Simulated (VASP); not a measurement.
# Co3Si8Ni (P4/mmm) in VASP: a series of runs

Aim: see how the results for Co3Si8Ni move with the level of theory and the settings. Levels: PBEsol, PBE. Tasks: single point.

All numbers are computed with VASP 6.6.1; they aren't measurements. Logs are shortened: lines on timing, memory, paths and dates and some standing lists are left out, and cuts for length are marked.

## (1) The cell of the first run

Symmetry: P4/mmm, No. 123, tetragonal system. Conventional cell: a = 3.795 Å, b = 3.795 Å, c = 10.757 Å, α = 90.00°, β = 90.00°, γ = 90.00°. Within 3.1 Å of Co (site symmetry 4/mmm) lie 8 Si at 2.32 Å. Co (site symmetry 4mm) has 8 Si at 2.30 to 2.34 Å within 3.0 Å. Si (site symmetry 2mm) has 4 Co at 2.32 to 2.34 Å and 6 Si at 2.66 to 2.68 Å within 3.1 Å. Si (site symmetry 2mm) has 2 Co at 2.30 Å and 2 Ni at 2.34 Å and 6 Si at 2.66 to 2.75 Å within 3.0 Å. Ni (site symmetry 4/mmm) has 8 Si at 2.34 Å within 3.1 Å.

## (2) Single point, PBEsol

INCAR reads:

```
PREC = Accurate
ENCUT = 520
EDIFF = 1E-6
ISMEAR = 0
SIGMA = 0.1
LREAL = False
LASPH = True
NELM = 60
ALGO = Normal
ISIF = 2
LWAVE = False
LCHARG = False
GGA = PS
NBANDS = 46
```

KPOINTS reads:

```
regular mesh
0
Gamma
  10 10 4
```

POSCAR reads:

```
Co3Si8Ni
1.0
    3.7950919000      0.0000000000      0.0000000000
    0.0000000000      3.7950919000      0.0000000000
    0.0000000000      0.0000000000     10.7567548000
Co Si Ni
3 8 1
Direct
    0.0000000000      0.0000000000      0.0000000000
    0.5000000000      0.5000000000      0.2512990000
    0.5000000000      0.5000000000      0.7487010000
    0.5000000000      0.0000000000      0.1242070000
    0.0000000000      0.5000000000      0.3719500000
    0.5000000000      0.0000000000      0.6280500000
    0.0000000000      0.5000000000      0.8757930000
    0.5000000000      0.0000000000      0.3719500000
    0.0000000000      0.5000000000      0.6280500000
    0.5000000000      0.0000000000      0.8757930000
    0.0000000000      0.5000000000      0.1242070000
    0.0000000000      0.0000000000      0.5000000000
```

Potentials or basis: VASP PAW PBE potentials, release 64 (Co, Si, Ni).

On the command line:

```sh
cat potpaw_PBE.64/Co/POTCAR potpaw_PBE.64/Si/POTCAR potpaw_PBE.64/Ni/POTCAR > POTCAR
mpirun -np 1 vasp_std > vasp.out
```

OUTCAR:

```text
PREC = Accurate
   ENCUT = 520
   EDIFF = 1E-6
   ISMEAR = 0
   LREAL = False
   LASPH = True
   NELM = 60
   ISIF = 2
   GGA = PS

 ion  position               nearest neighbor table
   1  0.000  0.000  0.000-   4 2.32   7 2.32  10 2.32  11 2.32   7 2.32  11 2.32   4 2.32  10 2.32

   2  0.500  0.500  0.251-   5 2.30   8 2.30   8 2.30   5 2.30   4 2.34   4 2.34  11 2.34  11 2.34

   3  0.500  0.500  0.749-   6 2.30   9 2.30   6 2.30   9 2.30   7 2.34  10 2.34   7 2.34  10 2.34
[... 4 lines left out ...]
                             8 2.68   9 2.75
   6  0.500  0.000  0.628-   3 2.30   3 2.30  12 2.34  12 2.34  10 2.66   9 2.68   9 2.68   9 2.68
                             9 2.68   8 2.75
   7  0.000  0.500  0.876-   1 2.32   1 2.32   3 2.34   3 2.34   9 2.66  11 2.67  10 2.68  10 2.68
                            10 2.68  10 2.68
   8  0.500  0.000  0.372-   2 2.30   2 2.30  12 2.34  12 2.34   4 2.66   5 2.68   5 2.68   5 2.68
                             5 2.68   6 2.75
   9  0.000  0.500  0.628-   3 2.30   3 2.30  12 2.34  12 2.34   7 2.66   6 2.68   6 2.68   6 2.68
                             6 2.68   5 2.75
  10  0.500  0.000  0.876-   1 2.32   1 2.32   3 2.34   3 2.34   6 2.66   4 2.67   7 2.68   7 2.68
                             7 2.68   7 2.68
  11  0.000  0.500  0.124-   1 2.32   1 2.32   2 2.34   2 2.34   5 2.66   7 2.67   4 2.68   4 2.68
                             4 2.68   4 2.68
  12  0.000  0.000  0.500-   5 2.34   6 2.34   8 2.34   9 2.34   5 2.34   9 2.34   6 2.34   8 2.34

  LATTYP: Found a simple tetragonal cell.
 ALAT       =     3.7950919000
 C/A-ratio  =     2.8343858551

  Lattice vectors:

 A1 = (   3.7950919000,   0.0000000000,   0.0000000000)
 A2 = (   0.0000000000,   3.7950919000,   0.0000000000)
 A3 = (   0.0000000000,   0.0000000000,  10.7567548000)

Analysis of symmetry for initial positions (statically):
=====================================================================
 Subroutine PRICEL returns:
 Original cell was already a primitive cell.

 Routine SETGRP: Setting up the symmetry group for a
 simple tetragonal supercell.

 Subroutine GETGRP returns: Found 16 space group operations
 (whereof 16 operations were pure point group operations)
 out of a pool of 16 trial point group operations.

The static configuration has the point symmetry D_4h.

Analysis of symmetry for dynamics (positions and initial velocities):
=====================================================================
 Subroutine PRICEL returns:
 Original cell was already a primitive cell.

 Routine SETGRP: Setting up the symmetry group for a
 simple tetragonal supercell.

[... 132 lines left out ...]
   POTIM  = 0.5000    time-step for ionic-motion
   TEBEG  =    0.0;   TEEND  =   0.0 temperature during run
   PSTRESS=    0.0 pullay stress
   NELECT =      69.0000    total number of electrons
   NUPDOWN=      -1.0000    fix difference up-down
   EMIN   =  10.00;   EMAX   =-10.00  energy-range for DOS
   EFERMI =   0.00;   METHOD = LEGACY
   ISMEAR =     0;   SIGMA  =   0.10  broadening in eV -4-tet -1-fermi 0-gaus
   EFERMI_NEDOS =   21; number of points for ismear=-14 and -15
   IALGO  =     38    algorithm
   IMIX   =      4    mixing-type and parameters
     AMIX     =   0.40;   BMIX     =  1.00
     AMIX_MAG =   1.60;   BMIX_MAG =  1.00
  volume/ion in A,a.u.               =      12.91        87.12
  Fermi-wavevector in a.u.,A,eV,Ry     =   1.250209  2.362552 21.266208  1.563022
  Thomas-Fermi vector in A             =   2.384214
   LORBIT       =      0    0 simple, 1 ext, 2 COOP (PROOUT), +10 PAW based schemes
   GGA     = PS    functional components
   LHFCALC =     F    Hartree Fock is set to
   AEXX    =    0.0000 exact exchange contribution
   IVDW    =     0    specifies the selected vdW correction
   LEPSILON=     F    determine dielectric tensor
   LRPA    =     F    only Hartree local field effects (RPA)
 non-spin polarized calculation
 Gauss-broadening in eV      SIGMA  =   0.10
  energy-cutoff  :      520.00
  volume of cell :      154.93
 maximum number of plane-waves:      4210
   NGX = 15   NGY = 15   NGZ = 41

 number of electron      69.0000008 magnetization

 Free energy of the ion-electron system (eV)
  ---------------------------------------------------
  ext. energy  EPLUGINS =         0.00000000
  ---------------------------------------------------
  free energy    TOTEN  =       -82.15210045 eV

  energy without entropy =      -82.13544693  energy(sigma->0) =      -82.14377369

 E-fermi :  10.0036     XC(G=0): -11.8105

 val. band max:       10.0018614925   @ k =   0.4000   0.1000   0.5000
 cond. band min:      10.0101493018   @ k =   0.2000   0.2000   0.0000
 fundamental gap:      0.0082878093
 Fermi energy:        10.0035942217

 k-point     1 :       0.0000    0.0000    0.0000
  band No.  band energies     occupation
      1      -3.2309      2.00000
      2      -2.0127      2.00000
      3      -1.9648      2.00000
      4       0.8216      2.00000
      5       2.6495      2.00000
      6       3.4337      2.00000
[... 1165 lines left out ...]
     45      14.2696      0.00000
     46      14.3439      0.00000

 [... further k-points ...]
[... 5 lines left out ...]
  --------------------------------------------------------------------------------------
  -------------------------------------------------------------------------------------
  Total       -4.5665784     -4.5665784     -4.5627654      0.0000000      0.0000000      0.0000000
  in kB      -47.2253995    -47.2253995    -47.1859667      0.0000000      0.0000000      0.0000000
  external PRESSURE =     -47.2122552 kB  Pullay stress =       0.0000000 kB

 VOLUME and BASIS-vectors are now :
 -----------------------------------------------------------------------------
  energy-cutoff  :      520.00
  volume of cell :      154.93
      direct lattice vectors                 reciprocal lattice vectors
     3.795091900  0.000000000  0.000000000     0.263498230  0.000000000  0.000000000
     0.000000000  3.795091900  0.000000000     0.000000000  0.263498230  0.000000000
     0.000000000  0.000000000 10.756754800     0.000000000  0.000000000  0.092964841

 POSITION                                       TOTAL-FORCE (eV/Angst)
 -----------------------------------------------------------------------------------
      0.00000      0.00000      0.00000         0.000000     -0.000000      0.000000
      1.89755      1.89755      2.70316        -0.000000      0.000000      0.003715
      1.89755      1.89755      8.05359         0.000000      0.000000     -0.003715
      1.89755      0.00000      1.33606         0.000000     -0.000000      0.002559
      0.00000      1.89755      4.00097         0.000000     -0.000000     -0.009270
      1.89755      0.00000      6.75578         0.000000     -0.000000      0.009270
      0.00000      1.89755      9.42069         0.000000     -0.000000     -0.002559
      1.89755      0.00000      4.00097         0.000000     -0.000000     -0.009270
      0.00000      1.89755      6.75578         0.000000     -0.000000      0.009270
      1.89755      0.00000      9.42069         0.000000     -0.000000     -0.002559
      0.00000      1.89755      1.33606         0.000000     -0.000000      0.002559
      0.00000      0.00000      5.37838         0.000000     -0.000000      0.000000
 -----------------------------------------------------------------------------------
    total drift:                                0.000000      0.000000     -0.000000

  FREE ENERGIE OF THE ION-ELECTRON SYSTEM (eV)
  ---------------------------------------------------
  free  energy   TOTEN  =       -82.1521004460 eV

  energy  without entropy=      -82.1354469252  energy(sigma->0) =      -82.14377369
```

stdout:

```text
POSCAR found type information on POSCAR CoSiNi
 POSCAR found :  3 types and      12 ions
 scaLAPACK will be used
 -----------------------------------------------------------------------------
|                                                                             |
|                                                                             |
|     You enforced a specific xc type in the INCAR file but a different       |
|     I HOPE YOU KNOW WHAT YOU ARE DOING!                                     |
|                                                                             |
 -----------------------------------------------------------------------------

 LDA part: xc-table for (Slater+PW92), standard interpolation
 POSCAR, INCAR and KPOINTS ok, starting setup
 FFT: planning ... GRIDC
 FFT: planning ... GRID_SOFT
 FFT: planning ... GRID
 WAVECAR not read
 entering main loop
```

Run time: 12 min. Hardware: 1 thread of Oxide Virtual Turin-like, shared host; peak memory 0.47 GiB.

Results:

```
Free energy   : -82.1521 eV
Pressure      : -4.7 GPa
Largest force : 0.009 eV/Å
```

Forces on the atoms (eV/Å):
```
Co   0.000  0.000  0.000
Co   0.000  0.000  0.004
Co   0.000  0.000 -0.004
Si   0.000  0.000  0.003
Si   0.000  0.000 -0.009
Si   0.000  0.000  0.009
Si   0.000  0.000 -0.003
Si   0.000  0.000 -0.009
Si   0.000  0.000  0.009
Si   0.000  0.000 -0.003
Si   0.000  0.000  0.003
Ni   0.000  0.000  0.000
```

Levels at points of the mesh, in eV from the Fermi level:
```csv
k point,band 31,band 32,band 33,band 34,band 35,band 36,band 37,band 38,band 39,band 40
"(0.00, 0.00, 0.00)",-0.48,-0.48,-0.47,0.48,0.57,1.22,1.39,2.43,2.97,2.99
"(0.50, 0.00, 0.00)",-0.72,-0.65,-0.61,-0.57,-0.08,0.12,1.86,2.34,2.41,2.57
"(0.50, 0.50, 0.00)",-2.00,-1.61,-1.58,-1.43,-1.06,-0.84,1.11,1.11,2.54,2.59
"(0.00, 0.00, 0.50)",0.35,0.89,0.90,0.90,1.09,1.17,1.17,1.40,1.86,2.01
"(0.50, 0.00, 0.50)",-1.04,-0.91,-0.49,-0.24,-0.15,-0.13,1.76,2.23,2.25,2.36
"(0.50, 0.50, 0.50)",-1.61,-1.59,-1.56,-1.24,-1.17,-1.07,1.40,1.40,1.91,1.91
```

Caveat: the PAW data sets were made with another functional, which shifts forces and pressure a little.

## (3) Single point, PBE, collinear spin, ferromagnetic start

INCAR reads:

```
SYSTEM = Co3Si8Ni
PREC = Accurate
ENCUT = 520
EDIFF = 1E-7
ISMEAR = 0
SIGMA = 0.1
LREAL = .FALSE.
LASPH = .TRUE.
NELM = 150
ALGO = Normal
ISIF = 2
LWAVE = .FALSE.
LCHARG = .TRUE.
ISPIN = 2
MAGMOM = 3 3 3 0 0 0 0 0 0 0 0 2
LORBIT = 11
LMAXMIX = 4
GGA = PE
LELF = .TRUE.
LVHAR = .TRUE.
NBANDS = 50
```

KPOINTS reads:

```
Automatic mesh
0
G
  4 4 2
  0 0 0
```

POSCAR is that of step 2.

Potentials or basis: VASP PAW PBE potentials, release 64 (Co, Si, Ni).

On the command line:

```sh
cat potpaw_PBE.64/Co/POTCAR potpaw_PBE.64/Si/POTCAR potpaw_PBE.64/Ni/POTCAR > POTCAR
mpirun -np 1 vasp_std > vasp.out
```

Wall time 5.3 min (1 thread of Oxide Virtual Turin-like, shared host); peak memory 0.33 GiB.

The run converged. Its results:

```yaml
Free_energy: -75.4250 eV
Pressure: -0.1 GPa
Largest_force: 0.035 eV/Å
Net_moment: 0.00 μB per cell
Valence_electrons_inside_the_program's_atomic_spheres: Co 8.85; Si 1.58, 1.59; Ni 9.79
```

Forces on the atoms (eV/Å):
```
Co   0.000  0.000  0.000
Co   0.000  0.000  0.005
Co   0.000  0.000 -0.005
Si   0.000  0.000 -0.018
Si   0.000  0.000  0.035
Si   0.000  0.000 -0.035
Si   0.000  0.000  0.018
Si   0.000  0.000  0.035
Si   0.000  0.000 -0.035
Si   0.000  0.000  0.018
Si   0.000  0.000 -0.018
Ni   0.000  0.000  0.000
```

Stress tensor (GPa, compression positive):
```
 0.20  0.00  0.00
 0.00  0.20  0.00
 0.00  0.00 -0.84
```

Levels at points of the mesh, in eV from the Fermi level:
Spin up:
```tsv
k point	band 32	band 33	band 34	band 35	band 36	band 37	band 38	band 39
(0.00, 0.00, 0.00)	-0.47	-0.47	0.47	0.55	1.19	1.38	2.49	3.01
(0.50, 0.00, 0.00)	-0.64	-0.61	-0.56	-0.08	0.10	1.88	2.36	2.46
(0.50, 0.50, 0.00)	-1.63	-1.61	-1.44	-1.05	-0.87	1.09	1.09	2.58
(0.00, 0.00, 0.50)	0.88	0.90	0.90	1.06	1.18	1.18	1.39	1.88
(0.50, 0.00, 0.50)	-0.91	-0.49	-0.25	-0.15	-0.13	1.78	2.26	2.28
(0.50, 0.50, 0.50)	-1.62	-1.56	-1.26	-1.20	-1.07	1.38	1.38	1.89
```
Spin down:
| k point | band 32 | band 33 | band 34 | band 35 | band 36 | band 37 | band 38 | band 39 |
| --- | --- | --- | --- | --- | --- | --- | --- | --- |
| (0.00, 0.00, 0.00) | -0.47 | -0.47 | 0.47 | 0.55 | 1.19 | 1.38 | 2.49 | 3.01 |
| (0.50, 0.00, 0.00) | -0.64 | -0.61 | -0.56 | -0.08 | 0.10 | 1.88 | 2.36 | 2.46 |
| (0.50, 0.50, 0.00) | -1.63 | -1.61 | -1.44 | -1.05 | -0.87 | 1.09 | 1.09 | 2.58 |
| (0.00, 0.00, 0.50) | 0.88 | 0.90 | 0.90 | 1.06 | 1.18 | 1.18 | 1.39 | 1.88 |
| (0.50, 0.00, 0.50) | -0.91 | -0.49 | -0.25 | -0.15 | -0.13 | 1.78 | 2.26 | 2.28 |
| (0.50, 0.50, 0.50) | -1.62 | -1.56 | -1.26 | -1.20 | -1.07 | 1.38 | 1.38 | 1.89 |

Caveat: the k points lie up to 0.41 Å⁻¹ apart; the starting moments collapsed, and a magnetic state may lie lower.
